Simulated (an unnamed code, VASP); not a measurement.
Two plane-wave programs on BN

```xyz
2
Lattice="0.0209 1.7840 1.7840 1.7840 0.0209 1.7840 1.7840 1.7840 0.0209" Properties=species:S:1:pos:R:3 pbc="T T T"
B     0.0008    0.0008    0.0008
N     0.8964    0.8964    0.8964
```

Change from the starting cell: strained cell.

Alike in both runs: functional LDA; k mesh 9 × 9 × 9; occupations gaussian, width 0.02 eV; no spin polarisation.

The unnamed code relaxed the structure, and its values are those at the end. VASP's run is a single point on that final structure, the one shown.

```csv
,VASP,unnamed code
version,VASP 6.6.1,unnamed code
potentials or method,"VASP PAW LDA potentials, release 64 (B, N), cutoff 600 eV","scalar-relativistic, plane waves, PAW"
valence electrons in the cell,8,8
```

```csv
,VASP,unnamed code,unnamed code less VASP
gap on the k mesh at the Fermi level (eV),4.52,4.53,+0.011
least direct gap on the mesh (eV),8.54,8.55,+0.006
pressure (GPa),13.0,11.8,-1.15
```

LDA's correlation is that of Perdew and Zunger in VASP and of Perdew and Wang (1992) in the unnamed code. The unnamed code's warnings: stress scf threshold loose.

Run times:

- unnamed code: 0.5 s of wall time on 4 threads of an Intel Xeon 6975P-C (Granite Rapids), started by `dft run input.yaml --threads 4 --pin off --max-ram 10240MiB --backend cpu --events-out ev --progress --plain --runs-dir out`.

Each time is that of a single run on a host shared with other jobs, which can slow it. The unnamed code's time covers its whole relaxation, of 2 steps. The unnamed code was a development build. These times show the scale of the cost.
